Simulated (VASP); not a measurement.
# Mg (I4/mmm) in VASP: single point with LDA

Aim: the single point of Mg with LDA.

All numbers are computed with VASP 6.6.1; they aren't measurements. Logs are shortened: lines on timing, memory, paths and dates and some standing lists are left out, and cuts for length are marked.

## 1. The cell of the first run

Symmetry: I4/mmm, No. 139, tetragonal system. Conventional cell: a = 2.936 Å, b = 2.936 Å, c = 4.489 Å, α = 90.00°, β = 90.00°, γ = 90.00°. Mg (site symmetry 4/mmm) has 12 Mg at 2.94 to 3.06 Å within 3.9 Å.

## 2. Single point, LDA

Input file INCAR:

```
ALGO = Normal
EDIFF = 1E-6
ENCUT = 600
GGA = CA
GGA_COMPAT = F
ISIF = 2
ISMEAR = 0
LASPH = T
LCHARG = F
LREAL = F
LWAVE = F
NBANDS = 7
NELM = 120
PREC = Accurate
SIGMA = 0.15
```

Input file KPOINTS:

```
k-points
0
Gamma
  18 18 18
```

Input file POSCAR:

```
Mg
1.0
    0.0000000000      2.0759368000      2.2442560000
    2.0759368000      0.0000000000      2.2442560000
    2.0759368000      2.0759368000      0.0000000000
Mg
1
Direct
    0.0000000000      0.0000000000      0.0000000000
```

Potentials or basis: VASP PAW LDA potentials, release 64 (Mg).

Command:

```bash
$ cat potpaw_LDA.64/Mg/POTCAR > POTCAR
$ mpirun -np 1 vasp_std > vasp.out
```

OUTCAR:

```text
EDIFF = 1E-6
   ENCUT = 600
   GGA = CA
   ISIF = 2
   ISMEAR = 0
   LASPH = T
   LREAL = F
   NELM = 120
   PREC = Accurate

 ion  position               nearest neighbor table
   1  0.000  0.000  0.000-

  LATTYP: Found a body centered tetragonal cell.
 ALAT       =     2.9358179772
 C/A-ratio  =     1.5288795269

  Lattice vectors:

 A1 = (  -2.0759368000,   0.0000000000,   2.2442560000)
 A2 = (   2.0759368000,   0.0000000000,   2.2442560000)
 A3 = (   0.0000000000,   2.0759368000,  -2.2442560000)

Analysis of symmetry for initial positions (statically):
=====================================================================
 Subroutine PRICEL returns:
 Original cell was already a primitive cell.

 Routine SETGRP: Setting up the symmetry group for a
 body centered tetragonal supercell.

 Subroutine GETGRP returns: Found 16 space group operations
 (whereof 16 operations were pure point group operations)
 out of a pool of 16 trial point group operations.

The static configuration has the point symmetry D_4h.

Analysis of symmetry for dynamics (positions and initial velocities):
=====================================================================
 Subroutine PRICEL returns:
 Original cell was already a primitive cell.

 Routine SETGRP: Setting up the symmetry group for a
 body centered tetragonal supercell.

 Subroutine GETGRP returns: Found 16 space group operations
 (whereof 16 operations were pure point group operations)
 out of a pool of 16 trial point group operations.

The dynamic configuration has the point symmetry D_4h.

 Subroutine INISYM returns: Found 16 space group operations
 (whereof 16 operations are pure point group operations),
 and found     1 'primitive' translations

----------------------------------------------------------------------------------------

                                     Primitive cell

  volume of cell :      19.3433

  direct lattice vectors                    reciprocal lattice vectors
     0.000000000  2.075936800  2.244256000    -0.240855117  0.240855117  0.222790983
     2.075936800  0.000000000  2.244256000     0.240855117 -0.240855117  0.222790983
     2.075936800  2.075936800  0.000000000     0.240855117  0.240855117 -0.222790983

  length of vectors
     3.057155310  3.057155310  2.935817977     0.407011298  0.407011298  0.407011298

  position of ions in fractional coordinates (direct lattice)
     0.000000000  0.000000000  0.000000000

  ion indices of the primitive-cell ions
   primitive index   ion index
                 1           1

----------------------------------------------------------------------------------------

 KPOINTS: k-points

Automatic generation of k-mesh.
 Grid dimensions read from file:
 generate k-points for:   18   18   18

 Generating k-lattice:

  Cartesian coordinates                     Fractional coordinates (reciprocal lattice)
    -0.013380840  0.013380840  0.012377277     0.055555556 -0.000000000  0.000000000
     0.013380840 -0.013380840  0.012377277    -0.000000000  0.055555556  0.000000000
     0.013380840  0.013380840 -0.012377277     0.000000000  0.000000000  0.055555556

  Length of vectors
     0.022611739  0.022611739  0.022611739

  Shift w.r.t. Gamma in fractional coordinates (k-lattice)
     0.000000000  0.000000000  0.000000000

 Subroutine IBZKPT returns following result:
 ===========================================

 Found    480 irreducible k-points:

 Following reciprocal coordinates:
            Coordinates               Weight
  0.000000  0.000000  0.000000      1.000000
  0.055556 -0.000000  0.000000      8.000000
  0.111111 -0.000000  0.000000      8.000000
  0.166667  0.000000  0.000000      8.000000
  0.222222 -0.000000  0.000000      8.000000
  0.277778 -0.000000  0.000000      8.000000
[... 16 lines left out ...]
 -0.277778  0.055556  0.000000      8.000000
 -0.222222  0.055556  0.000000      8.000000
 [... further k-points ...]
   k-points           NKPTS =    480   k-points in BZ     NKDIM =    480   number of bands    NBANDS=      7
   number of dos      NEDOS =    301   number of ions     NIONS =      1
   total plane-waves  NPLWV =  13824
   dimension x,y,z NGX =    24 NGY =   24 NGZ =   24
   dimension x,y,z NGXF=    48 NGYF=   48 NGZF=   48
   ions per type =               1
   NGX,Y,Z   is equivalent  to a cutoff of  13.05, 13.05, 13.59 a.u.
   NGXF,Y,Z  is equivalent  to a cutoff of  26.10, 26.10, 27.18 a.u.
 SYSTEM =  unknown system
   PREC   = accura    normal or accurate (medium, high low for compatibility)
   ISTART =      0    job   : 0-new  1-cont  2-samecut
   ICHARG =      2    charge: 1-file 2-atom 10-const
   ISPIN  =      1    spin polarized calculation?
   LNONCOLLINEAR =      F non collinear calculations
   LSORBIT =      F    spin-orbit coupling
   LASPH  =      T    aspherical Exc in radial PAW
   ENCUT  =  600.0 eV  44.10 Ry    6.64 a.u.   6.11  6.11  5.86*2*pi/ulx,y,z
   NELM   =    120;   NELMIN=  2; NELMDL= -5     # of ELM steps
   EDIFF  = 0.1E-05   stopping-criterion for ELM
   LREAL  =      F    real-space projection
   EDIFFG = 0.1E-04   stopping-criterion for IOM
   NSW    =      0    number of steps for IOM
   IBRION =     -1    ionic relax: 0-MD 1-quasi-New 2-CG
   NFREE  =      0    steps in history (QN), initial steepest desc. (CG)
   ISIF   =      2    stress and relaxation
   ISYM   =      2    0-nonsym 1-usesym 2-fastsym
   POTIM  = 0.5000    time-step for ionic-motion
   TEBEG  =    0.0;   TEEND  =   0.0 temperature during run
   PSTRESS=    0.0 pullay stress
   NELECT =       2.0000    total number of electrons
   NUPDOWN=      -1.0000    fix difference up-down
   EMIN   =  10.00;   EMAX   =-10.00  energy-range for DOS
   EFERMI =   0.00;   METHOD = LEGACY
   ISMEAR =     0;   SIGMA  =   0.15  broadening in eV -4-tet -1-fermi 0-gaus
   EFERMI_NEDOS =   21; number of points for ismear=-14 and -15
   IALGO  =     38    algorithm
   IMIX   =      4    mixing-type and parameters
     AMIX     =   0.40;   BMIX     =  1.00
     AMIX_MAG =   1.60;   BMIX_MAG =  1.00
  volume/ion in A,a.u.               =      19.34       130.54
  Fermi-wavevector in a.u.,A,eV,Ry     =   0.768377  1.452023  8.032933  0.590404
  Thomas-Fermi vector in A             =   1.869137
   LORBIT       =      0    0 simple, 1 ext, 2 COOP (PROOUT), +10 PAW based schemes
   GGA     = CA    functional components
   LHFCALC =     F    Hartree Fock is set to
   AEXX    =    0.0000 exact exchange contribution
   IVDW    =     0    specifies the selected vdW correction
   LEPSILON=     F    determine dielectric tensor
   LRPA    =     F    only Hartree local field effects (RPA)
 non-spin polarized calculation
 Gauss-broadening in eV      SIGMA  =   0.15
  energy-cutoff  :      600.00
  volume of cell :       19.34
 maximum number of plane-waves:       668
   NGX = 13   NGY = 13   NGZ = 11

 number of electron       2.0000000 magnetization

 Free energy of the ion-electron system (eV)
  ---------------------------------------------------
  ext. energy  EPLUGINS =         0.00000000
  ---------------------------------------------------
  free energy    TOTEN  =        -1.75700310 eV

  energy without entropy =       -1.75250420  energy(sigma->0) =       -1.75475365

 E-fermi :   3.4134     XC(G=0):  -9.2502

 val. band max:        3.3976497086   @ k =  -0.3333   0.4444   0.1111
 cond. band min:       3.4178080725   @ k =  -0.3333   0.3889   0.1111
 fundamental gap:      0.0201583638
 Fermi energy:         3.4134337118

 k-point     1 :       0.0000    0.0000    0.0000
  band No.  band energies     occupation
      1      -4.2660      2.00000
      2      16.4214      0.00000
      3      17.0865      0.00000
      4      17.0865      0.00000
      5      19.5841      0.00000
      6      19.5842      0.00000
      7      19.6331      0.00000

 k-point     2 :       0.0556   -0.0000    0.0000
  band No.  band energies     occupation
      1      -4.1889      2.00000
      2      15.6044      0.00000
      3      16.5406      0.00000
      4      16.9785      0.00000
      5      19.5003      0.00000
      6      19.8130      0.00000
      7      19.9758      0.00000

 k-point     3 :       0.1111   -0.0000    0.0000
  band No.  band energies     occupation
      1      -3.9580      2.00000
      2      13.7126      0.00000
      3      16.1283      0.00000
      4      16.7440      0.00000
      5      19.1441      0.00000
      6      20.0968      0.00000
      7      20.4072      0.00000

 k-point     4 :       0.1667    0.0000    0.0000
  band No.  band energies     occupation
      1      -3.5746      2.00000
      2      11.7357      0.00000
      3      15.7260      0.00000
      4      16.5064      0.00000
      5      18.5980      0.00000
      6      19.4245      0.00000
      7      21.2137      0.00000

 k-point     5 :       0.2222   -0.0000    0.0000
  band No.  band energies     occupation
      1      -3.0410      2.00000
      2       9.8159      0.00000
      3      15.3708      0.00000
      4      16.3270      0.00000
      5      17.9182      0.00000
      6      18.9861      0.00000
      7      21.0823      0.00000
[... 161 lines left out ...]
 k-point    22 :      -0.3333    0.0556    0.0000
  band No.  band energies     occupation
      1      -1.1050      2.00000
      2       5.6672      0.00000
      3      13.2112      0.00000
      4      16.9334      0.00000
      5      17.8696      0.00000
      6      18.4476      0.00000
      7      19.2726      0.00000

 k-point    23 :      -0.2778    0.0556    0.0000
  band No.  band energies     occupation
      1      -1.9840      2.00000
      2       7.3385      0.00000
      3      13.3815      0.00000
      4      17.0894      0.00000
      5      18.4923      0.00000
      6      19.0014      0.00000
      7      19.3420      0.00000

 k-point    24 :      -0.2222    0.0556    0.0000
  band No.  band energies     occupation
      1      -2.7221      2.00000
      2       9.1194      0.00000
      3      13.6693      0.00000
      4      17.1974      0.00000
      5      19.0984      0.00000
      6      19.5968      0.00000
      7      19.7924      0.00000

 [... further k-points ...]
[... 5 lines left out ...]
  --------------------------------------------------------------------------------------
  -------------------------------------------------------------------------------------
  Total        0.7729044      0.7729044      0.4404324      0.0000000      0.0000000     -0.0000000
  in kB       64.0185361     64.0185361     36.4803655      0.0000000      0.0000000     -0.0000000
  external PRESSURE =      54.8391459 kB  Pullay stress =       0.0000000 kB

 VOLUME and BASIS-vectors are now :
 -----------------------------------------------------------------------------
  energy-cutoff  :      600.00
  volume of cell :       19.34
      direct lattice vectors                 reciprocal lattice vectors
     0.000000000  2.075936800  2.244256000    -0.240855117  0.240855117  0.222790983
     2.075936800  0.000000000  2.244256000     0.240855117 -0.240855117  0.222790983
     2.075936800  2.075936800  0.000000000     0.240855117  0.240855117 -0.222790983

 POSITION                                       TOTAL-FORCE (eV/Angst)
 -----------------------------------------------------------------------------------
      0.00000      0.00000      0.00000         0.000000      0.000000      0.000000
 -----------------------------------------------------------------------------------
    total drift:                                0.000000      0.000000     -0.000000

  FREE ENERGIE OF THE ION-ELECTRON SYSTEM (eV)
  ---------------------------------------------------
  free  energy   TOTEN  =        -1.7570030977 eV

  energy  without entropy=       -1.7525041954  energy(sigma->0) =       -1.75475365
```

Wall time 38 s (1 thread of Intel Xeon 8481C, shared host); peak memory 0.19 GiB.

Results:

```
Free energy            : -1.7570 eV
Pressure               : 5.5 GPa
Band gap on the k mesh : zero (bands 1 and 2 overlap by 2.71 eV)
```

Levels at points of the mesh, in eV from the Fermi level:
```csv
k point,band 1,band 2,band 3,band 4,band 5,band 6
"(0.00, 0.00, 0.00)",-7.68,13.01,13.67,13.67,16.17,16.17
"(0.50, 0.00, 0.00)",-1.95,-1.30,11.30,12.36,13.00,14.66
"(0.50, 0.50, 0.00)",-0.96,0.07,7.04,8.72,8.72,12.11
"(0.50, 0.00, 0.50)",0.13,1.28,6.19,7.30,7.59,11.04
```

Caveat: the cell stands under pressure.

The gap in the log of VASP goes by the Fermi energy; the results here count the filled bands.